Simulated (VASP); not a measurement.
# MnCo (Pm-3m) in VASP: further runs

Runs on MnCo. Level: LDA. Tasks: single point.

All numbers are computed with VASP 6.6.1; they aren't measurements. Logs are shortened: lines on timing, memory, paths and dates and some standing lists are left out, and cuts for length are marked.

### Step 1. The cell of the first run

It takes space group Pm-3m (No. 221, cubic). Conventional cell: a = 2.854 Å, b = 2.854 Å, c = 2.854 Å, α = 90.00°, β = 90.00°, γ = 90.00°. Mn (site symmetry m-3m) has 8 Co at 2.47 Å and 6 Mn at 2.85 Å within 3.3 Å. Co (site symmetry m-3m) has 8 Mn at 2.47 Å and 6 Co at 2.85 Å within 3.3 Å.

### Step 2. Single point, LDA

INCAR

```
PREC = Accurate ; ENCUT = 520
EDIFF = 1E-6 ; ISMEAR = -1
SIGMA = 0.02 ; LREAL = F
LASPH = T ; NELM = 80
ALGO = Normal ; ISIF = 2
LWAVE = F ; LCHARG = F
GGA = CA ; NBANDS = 18
```

KPOINTS

```
Automatic mesh
0
Gamma
  10 10 10
```

POSCAR

```
MnCo
1.0
    2.8536000000      0.0000000000      0.0000000000
    0.0000000000      2.8536000000      0.0000000000
    0.0000000000      0.0000000000      2.8536000000
Mn Co
1 1
Direct
    0.0000000000      0.0000000000      0.0000000000
    0.5000000000      0.5000000000      0.5000000000
```

Potentials or basis: VASP PAW LDA potentials, release 64 (Mn_pv, Co).

Launch:

```
cat potpaw_LDA.64/Mn_pv/POTCAR potpaw_LDA.64/Co/POTCAR > POTCAR
mpirun -np 1 vasp_std > vasp.out
```

OUTCAR:

```text
PREC = Accurate
   ENCUT = 520
   EDIFF = 1E-6
   ISMEAR = -1
   LREAL = F
   LASPH = T
   NELM = 80
   ISIF = 2
   GGA = CA

 ion  position               nearest neighbor table
   1  0.000  0.000  0.000-   2 2.47   2 2.47   2 2.47   2 2.47   2 2.47   2 2.47   2 2.47   2 2.47

   2  0.500  0.500  0.500-   1 2.47   1 2.47   1 2.47   1 2.47   1 2.47   1 2.47   1 2.47   1 2.47

  LATTYP: Found a simple cubic cell.
 ALAT       =     2.8536000000

  Lattice vectors:

 A1 = (   2.8536000000,   0.0000000000,   0.0000000000)
 A2 = (   0.0000000000,   2.8536000000,   0.0000000000)
 A3 = (   0.0000000000,   0.0000000000,   2.8536000000)

Analysis of symmetry for initial positions (statically):
=====================================================================
 Subroutine PRICEL returns:
 Original cell was already a primitive cell.

 Routine SETGRP: Setting up the symmetry group for a
 simple cubic supercell.

 Subroutine GETGRP returns: Found 48 space group operations
 (whereof 48 operations were pure point group operations)
 out of a pool of 48 trial point group operations.

The static configuration has the point symmetry O_h .

Analysis of symmetry for dynamics (positions and initial velocities):
=====================================================================
 Subroutine PRICEL returns:
 Original cell was already a primitive cell.

 Routine SETGRP: Setting up the symmetry group for a
 simple cubic supercell.

 Subroutine GETGRP returns: Found 48 space group operations
 (whereof 48 operations were pure point group operations)
 out of a pool of 48 trial point group operations.

The dynamic configuration has the point symmetry O_h .

 Subroutine INISYM returns: Found 48 space group operations
 (whereof 48 operations are pure point group operations),
 and found     1 'primitive' translations

----------------------------------------------------------------------------------------

                                     Primitive cell

  volume of cell :      23.2370

  direct lattice vectors                    reciprocal lattice vectors
     2.853600000  0.000000000  0.000000000     0.350434539  0.000000000  0.000000000
     0.000000000  2.853600000  0.000000000     0.000000000  0.350434539  0.000000000
     0.000000000  0.000000000  2.853600000     0.000000000  0.000000000  0.350434539

  length of vectors
     2.853600000  2.853600000  2.853600000     0.350434539  0.350434539  0.350434539
[... 78 lines left out ...]
   LASPH  =      T    aspherical Exc in radial PAW
   ENCUT  =  520.0 eV  38.22 Ry    6.18 a.u.   5.31  5.31  5.31*2*pi/ulx,y,z
   NELM   =     80;   NELMIN=  2; NELMDL= -5     # of ELM steps
   EDIFF  = 0.1E-05   stopping-criterion for ELM
   LREAL  =      F    real-space projection
   EDIFFG = 0.1E-04   stopping-criterion for IOM
   NSW    =      0    number of steps for IOM
   IBRION =     -1    ionic relax: 0-MD 1-quasi-New 2-CG
   NFREE  =      0    steps in history (QN), initial steepest desc. (CG)
   ISIF   =      2    stress and relaxation
   ISYM   =      2    0-nonsym 1-usesym 2-fastsym
   POTIM  = 0.5000    time-step for ionic-motion
   TEBEG  =    0.0;   TEEND  =   0.0 temperature during run
   PSTRESS=    0.0 pullay stress
   NELECT =      22.0000    total number of electrons
   NUPDOWN=      -1.0000    fix difference up-down
   EMIN   =  10.00;   EMAX   =-10.00  energy-range for DOS
   EFERMI =   0.00;   METHOD = LEGACY
   ISMEAR =    -1;   SIGMA  =   0.02  broadening in eV -4-tet -1-fermi 0-gaus
   EFERMI_NEDOS =   21; number of points for ismear=-14 and -15
   IALGO  =     38    algorithm
   IMIX   =      4    mixing-type and parameters
     AMIX     =   0.40;   BMIX     =  1.00
     AMIX_MAG =   1.60;   BMIX_MAG =  1.00
  volume/ion in A,a.u.               =      11.62        78.41
  Fermi-wavevector in a.u.,A,eV,Ry     =   1.607518  3.037769 35.159026  2.584116
  Thomas-Fermi vector in A             =   2.703534
   LORBIT       =      0    0 simple, 1 ext, 2 COOP (PROOUT), +10 PAW based schemes
   GGA     = CA    functional components
   LHFCALC =     F    Hartree Fock is set to
   AEXX    =    0.0000 exact exchange contribution
   IVDW    =     0    specifies the selected vdW correction
   LEPSILON=     F    determine dielectric tensor
   LRPA    =     F    only Hartree local field effects (RPA)
 non-spin polarized calculation
  energy-cutoff  :      520.00
  volume of cell :       23.24
 maximum number of plane-waves:       639
 NGX is ok and might be reduce to    24
   NGX = 11   NGY = 11   NGZ = 11

 number of electron      21.9999999 magnetization

 Free energy of the ion-electron system (eV)
  ---------------------------------------------------
  ext. energy  EPLUGINS =         0.00000000
  ---------------------------------------------------
  free energy    TOTEN  =       -17.24938485 eV

  energy without entropy =      -17.24167166  energy(sigma->0) =      -17.24552825

 E-fermi :   9.1607     XC(G=0): -13.6282

 val. band max:        9.1588398407   @ k =   0.4000   0.3000   0.2000
 cond. band min:       9.1641709315   @ k =   0.5000   0.3000   0.2000
 fundamental gap:      0.0053310908
 Fermi energy:         9.1606600104

 k-point     1 :       0.0000    0.0000    0.0000
  band No.  band energies     occupation
      1     -38.4332      2.00000
      2     -38.4332      2.00000
      3     -38.4332      2.00000
      4       0.9152      2.00000
      5       5.1583      2.00000
      6       5.1583      2.00000
[... 481 lines left out ...]
      5       5.8006      2.00000
      6       6.0096      2.00000
[... 10 lines left out ...]
     17      20.8838      0.00000
     18      27.0118      0.00000

 [... further k-points ...]

------------------------ aborting loop because EDIFF is reached ----------------------------------------

  FORCE on cell =-STRESS in cart. coord.  units (eV):
  Direction    XX          YY          ZZ          XY          YZ          ZX
  --------------------------------------------------------------------------------------
  -------------------------------------------------------------------------------------
  Total       -4.7765738     -4.7765738     -4.7765738     -0.0000000      0.0000000     -0.0000000
  in kB     -329.3425062   -329.3425062   -329.3425062     -0.0000000      0.0000000     -0.0000000
  external PRESSURE =    -329.3425062 kB  Pullay stress =       0.0000000 kB

 VOLUME and BASIS-vectors are now :
 -----------------------------------------------------------------------------
  energy-cutoff  :      520.00
  volume of cell :       23.24
      direct lattice vectors                 reciprocal lattice vectors
     2.853600000  0.000000000  0.000000000     0.350434539  0.000000000  0.000000000
     0.000000000  2.853600000  0.000000000     0.000000000  0.350434539  0.000000000
     0.000000000  0.000000000  2.853600000     0.000000000  0.000000000  0.350434539

 POSITION                                       TOTAL-FORCE (eV/Angst)
 -----------------------------------------------------------------------------------
      0.00000      0.00000      0.00000         0.000000      0.000000      0.000000
      1.42680      1.42680      1.42680         0.000000      0.000000      0.000000
 -----------------------------------------------------------------------------------
    total drift:                                0.000000      0.000000     -0.000000

  FREE ENERGIE OF THE ION-ELECTRON SYSTEM (eV)
  ---------------------------------------------------
  free  energy   TOTEN  =       -17.2493848495 eV

  energy  without entropy=      -17.2416716568  energy(sigma->0) =      -17.24552825
```

OSZICAR:

```text
N       E                     dE             d eps       ncg     rms          rms(c)
DAV:   1     0.153693285531E+03    0.15369E+03   -0.12136E+04  2096   0.164E+03
DAV:   2    -0.152951545039E+02   -0.16899E+03   -0.16391E+03  2018   0.358E+02
DAV:   3    -0.203529469478E+02   -0.50578E+01   -0.50035E+01  2116   0.765E+01
DAV:   4    -0.204326738628E+02   -0.79727E-01   -0.79699E-01  2350   0.887E+00
DAV:   5    -0.204354447668E+02   -0.27709E-02   -0.27708E-02  2378   0.173E+00    0.161E+01
DAV:   6    -0.205928285439E+02   -0.15738E+00   -0.40345E+01  2136   0.647E+01    0.294E+01
DAV:   7    -0.215784444165E+02   -0.98562E+00   -0.71788E+01  2570   0.879E+01    0.236E+01
DAV:   8    -0.174142529882E+02    0.41642E+01   -0.63089E+00  2226   0.438E+01    0.522E+00
DAV:   9    -0.172645013995E+02    0.14975E+00   -0.51272E-01  2968   0.720E+00    0.154E+00
DAV:  10    -0.172526418759E+02    0.11860E-01   -0.27594E-02  2226   0.182E+00    0.926E-01
DAV:  11    -0.172494979467E+02    0.31439E-02   -0.89147E-03  2846   0.101E+00    0.230E-01
DAV:  12    -0.172494062096E+02    0.91737E-04   -0.11611E-03  2430   0.425E-01    0.952E-02
DAV:  13    -0.172493923168E+02    0.13893E-04   -0.37352E-05  2462   0.763E-02    0.487E-02
DAV:  14    -0.172493848109E+02    0.75059E-05   -0.25782E-05  2240   0.598E-02    0.537E-03
DAV:  15    -0.172493848495E+02   -0.38557E-07   -0.14691E-06  1280   0.131E-02
   1 F= -.17249385E+02 E0= -.17245528E+02  d E =-.771319E-02
```

Wall time 24 s (1 thread of AMD EPYC 7R13 (Zen 3), shared host); peak memory 0.11 GiB.

Results:

| Quantity | Value |
| --- | --- |
| Free energy | -17.2494 eV |
| Pressure | -32.9 GPa |
| Band gap on the k mesh | zero (band 11 reaches 9.74 eV, above the bottom of band 12 at 8.40 eV) |

Caveat: the run has no spin polarisation.

### Step 3. Single point, LDA, collinear spin, ferromagnetic start

INCAR

```
SYSTEM = MnCo
PREC = Accurate
ENCUT = 520
EDIFF = 1E-6
ISMEAR = -1
SIGMA = 0.02
LREAL = .FALSE.
LASPH = .TRUE.
NELM = 150
ALGO = Normal
ISIF = 2
LWAVE = .FALSE.
LCHARG = .FALSE.
ISPIN = 2
MAGMOM = 3.2 2
LORBIT = 11
LMAXMIX = 4
NBANDS = 22
```

KPOINTS

```
regular mesh
0
G
  10 10 10
  0 0 0
```

POSCAR is that of step 2.

Potentials or basis: VASP PAW LDA potentials, release 64 (Mn_pv, Co).

Launch:

```
cat potpaw_LDA.64/Mn_pv/POTCAR potpaw_LDA.64/Co/POTCAR > POTCAR
mpirun -np 1 vasp_std > vasp.out
```

Run time: 54 s. Hardware: 1 thread of AMD EPYC 7R13 (Zen 3), shared host; peak memory 0.13 GiB.

Results (log left out):

| Property | Result |
| --- | --- |
| Free energy | -17.8475 eV |
| Pressure | -17.3 GPa |
| Band gap on the k mesh | zero (filled and empty bands overlap) |
| Net moment | 4.01 μB per cell |
| Site moments | Mn +2.72; Co +1.23 μB |
| Valence electrons inside the program's atomic spheres | Mn 11.74; Co 8.30 |

Levels at points of the mesh, in eV from the Fermi level:
Spin up:
```
           k point  band 10  band 11  band 12  band 13  band 14  band 15  band 16  band 17
(0.00, 0.00, 0.00)    -0.92    -0.92     0.25     0.25     0.25     9.44     9.44     9.44
(0.50, 0.00, 0.00)    -1.63    -1.63    -1.30    -0.74    -0.21     0.78    16.45    16.45
(0.50, 0.50, 0.00)    -0.70    -0.26     0.27     0.27     0.49     0.49     7.00     7.33
(0.50, 0.50, 0.50)    -1.10    -1.10    -0.22    -0.22     8.25     8.25     8.25     8.55
```
Spin down:
| k point | band 7 | band 8 | band 9 | band 10 | band 11 | band 12 |
| --- | --- | --- | --- | --- | --- | --- |
| (0.00, 0.00, 0.00) | -0.93 | -0.93 | -0.93 | 1.20 | 1.20 | 2.30 |
| (0.50, 0.00, 0.00) | -0.99 | -0.99 | -0.55 | -0.30 | 0.48 | 0.48 |
| (0.50, 0.50, 0.00) | -2.01 | 0.44 | 0.65 | 0.70 | 0.70 | 1.40 |
| (0.50, 0.50, 0.50) | -1.69 | -1.69 | -1.69 | 0.48 | 0.48 | 2.47 |

### Step 4. Single point, LDA, collinear spin, ferrimagnetic start

INCAR

```
SYSTEM = MnCo
PREC = Accurate
ENCUT = 520
EDIFF = 1E-6
ISMEAR = -1
SIGMA = 0.02
LREAL = .False.
LASPH = .True.
NELM = 150
ALGO = Normal
ISIF = 2
LWAVE = .False.
LCHARG = .False.
ISPIN = 2
MAGMOM = 3.2 -2
LORBIT = 11
LMAXMIX = 4
GGA = CA
NBANDS = 22
```

KPOINTS

```
regular mesh
0
Gamma
  10 10 10
  0 0 0
```

POSCAR is that of step 3.

Potentials or basis: VASP PAW LDA potentials, release 64 (Mn_pv, Co).

Launch:

```
cat potpaw_LDA.64/Mn_pv/POTCAR potpaw_LDA.64/Co/POTCAR > POTCAR
mpirun -np 1 vasp_std > vasp.out
```

OUTCAR:

```text
SYSTEM = MnCo
   PREC = Accurate
   ENCUT = 520
   EDIFF = 1E-6
   ISMEAR = -1
   LREAL = .False.
   LASPH = .True.
   NELM = 150
   ISIF = 2
   ISPIN = 2
   LORBIT = 11
   GGA = CA

 ion  position               nearest neighbor table
   1  0.000  0.000  0.000-   2 2.47   2 2.47   2 2.47   2 2.47   2 2.47   2 2.47   2 2.47   2 2.47

   2  0.500  0.500  0.500-   1 2.47   1 2.47   1 2.47   1 2.47   1 2.47   1 2.47   1 2.47   1 2.47

  LATTYP: Found a simple cubic cell.
 ALAT       =     2.8536000000

  Lattice vectors:

 A1 = (   2.8536000000,   0.0000000000,   0.0000000000)
 A2 = (   0.0000000000,   2.8536000000,   0.0000000000)
 A3 = (   0.0000000000,   0.0000000000,   2.8536000000)

Analysis of symmetry for initial positions (statically):
=====================================================================
 Subroutine PRICEL returns:
 Original cell was already a primitive cell.

 Routine SETGRP: Setting up the symmetry group for a
 simple cubic supercell.

 Subroutine GETGRP returns: Found 48 space group operations
[... 800 lines left out ...]
      5       5.1582      1.00000
      6       5.1582      1.00000
[... 589 lines left out ...]
     21      29.0004      0.00000
     22      32.7781      0.00000

 [... further k-points ...]

------------------------ aborting loop because EDIFF is reached ----------------------------------------

  FORCE on cell =-STRESS in cart. coord.  units (eV):
  Direction    XX          YY          ZZ          XY          YZ          ZX
  --------------------------------------------------------------------------------------
  -------------------------------------------------------------------------------------
  Total       -4.7714142     -4.7714142     -4.7714142     -0.0000000      0.0000000     -0.0000000
  in kB     -328.9867518   -328.9867518   -328.9867518     -0.0000000      0.0000000     -0.0000000
  external PRESSURE =    -328.9867518 kB  Pullay stress =       0.0000000 kB

 VOLUME and BASIS-vectors are now :
 -----------------------------------------------------------------------------
  energy-cutoff  :      520.00
  volume of cell :       23.24
      direct lattice vectors                 reciprocal lattice vectors
     2.853600000  0.000000000  0.000000000     0.350434539  0.000000000  0.000000000
     0.000000000  2.853600000  0.000000000     0.000000000  0.350434539  0.000000000
     0.000000000  0.000000000  2.853600000     0.000000000  0.000000000  0.350434539

 POSITION                                       TOTAL-FORCE (eV/Angst)
 -----------------------------------------------------------------------------------
      0.00000      0.00000      0.00000         0.000000      0.000000      0.000000
      1.42680      1.42680      1.42680         0.000000      0.000000      0.000000
 -----------------------------------------------------------------------------------
    total drift:                                0.000000      0.000000     -0.000000

  FREE ENERGIE OF THE ION-ELECTRON SYSTEM (eV)
  ---------------------------------------------------
  free  energy   TOTEN  =       -17.2493844783 eV

  energy  without entropy=      -17.2416789171  energy(sigma->0) =      -17.24553170

 total charge

# of ion       s       p       d       tot
------------------------------------------
    1        0.364   6.311   5.068  11.742
    2        0.488   0.504   7.292   8.283
--------------------------------------------------
tot          0.852   6.814  12.359  20.026

 magnetization (x)

# of ion       s       p       d       tot
------------------------------------------
    1        0.000   0.000   0.002   0.002
    2       -0.000  -0.000  -0.003  -0.003
--------------------------------------------------
tot         -0.000   0.000  -0.000  -0.000
```

OSZICAR:

```text
N       E                     dE             d eps       ncg     rms          rms(c)
DAV:   1     0.165508235050E+03    0.16551E+03   -0.11079E+04  5128   0.130E+03
DAV:   2    -0.123826482374E+02   -0.17789E+03   -0.16952E+03  5012   0.318E+02
DAV:   3    -0.196561639568E+02   -0.72735E+01   -0.71765E+01  5486   0.743E+01
[... 38 lines left out ...]
DAV:  42    -0.172493874407E+02   -0.51643E-05   -0.11281E-04  7860   0.962E-02    0.425E-02
DAV:  43    -0.172493861353E+02    0.13054E-05   -0.10382E-04  7274   0.918E-02    0.300E-02
DAV:  44    -0.172493839236E+02    0.22117E-05   -0.95893E-05  6590   0.984E-02    0.897E-03
DAV:  45    -0.172493843500E+02   -0.42638E-06   -0.23869E-05  3920   0.484E-02    0.923E-03
DAV:  46    -0.172493838386E+02    0.51137E-06   -0.29174E-05  4138   0.536E-02    0.109E-02
DAV:  47    -0.172493844783E+02   -0.63969E-06   -0.45186E-06  2578   0.217E-02
   1 F= -.17249384E+02 E0= -.17245532E+02  d E =-.770556E-02  mag=     0.0000
```

stdout:

```text
POSCAR found type information on POSCAR MnCo
 POSCAR found :  2 types and       2 ions
 scaLAPACK will be used
 LDA part: xc-table for (Slater(with rela. corr.)+CA(PZ))
 , standard interpolation
 POSCAR, INCAR and KPOINTS ok, starting setup
 FFT: planning ... GRIDC
 FFT: planning ... GRID_SOFT
 FFT: planning ... GRID
 WAVECAR not read
 entering main loop
```

Wall time 3.1 min (1 thread of AMD EPYC 7R13 (Zen 3), shared host); peak memory 0.13 GiB.

Results:

```
Free energy                                           : -17.2494 eV
Pressure                                              : -32.9 GPa
Band gap on the k mesh                                : zero (filled and empty bands overlap)
Net moment                                            : 0.00 μB per cell
Valence electrons inside the program's atomic spheres : Mn 11.74; Co 8.28
```

Caveat: the starting moments collapsed, and a magnetic state may lie lower.
